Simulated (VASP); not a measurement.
C4N, 5 atoms in the cell. It takes space group I-43m (No. 217, cubic). Conventional cell: a = 4.238 Å, b = 4.238 Å, c = 4.238 Å, α = 90.00°, β = 90.00°, γ = 90.00°. Within 1.9 Å of C (site symmetry 3m) lie 1 N at 1.45 Å. Within 1.9 Å of N (site symmetry -43m) lie 4 C at 1.45 Å. The cell was generated, and may not be a known phase.

| Item | Value |
| --- | --- |
| Program | VASP 6.6.1 |
| Task | single point |
| Functional | PBE |
| Potentials or basis | VASP PAW PBE potentials, release 64 (C, N) |
| Cutoff | 600 eV |
| k mesh | 6 × 6 × 6 |
| Occupations | gaussian, width 0.1 eV |
| Spin | collinear spin, ferromagnetic start |
| Starting moments | [1.0, 1.0, 1.0, 1.0, 1.0] μB |
| Dipole correction | no |
| Further INCAR settings | ALGO = Normal; EDIFF = 1e-06; NBANDS = 22 |

Potentials or basis: VASP PAW PBE potentials, release 64 (C, N).

Launch:

```console
$ cat potpaw_PBE.64/C/POTCAR potpaw_PBE.64/N/POTCAR > POTCAR
$ mpirun -np 1 vasp_std > vasp.out
```

Hardware: 1 thread of Intel(R) Xeon(R) Processor (Emerald Rapids), with other jobs on the host.

Task: How long does it take, and how much memory?

Result: Run time: 37 s on 1 thread of Intel(R) Xeon(R) Processor (Emerald Rapids) (shared host), peak memory 0.19 GiB. Counts: scf iterations 14, k points 16.
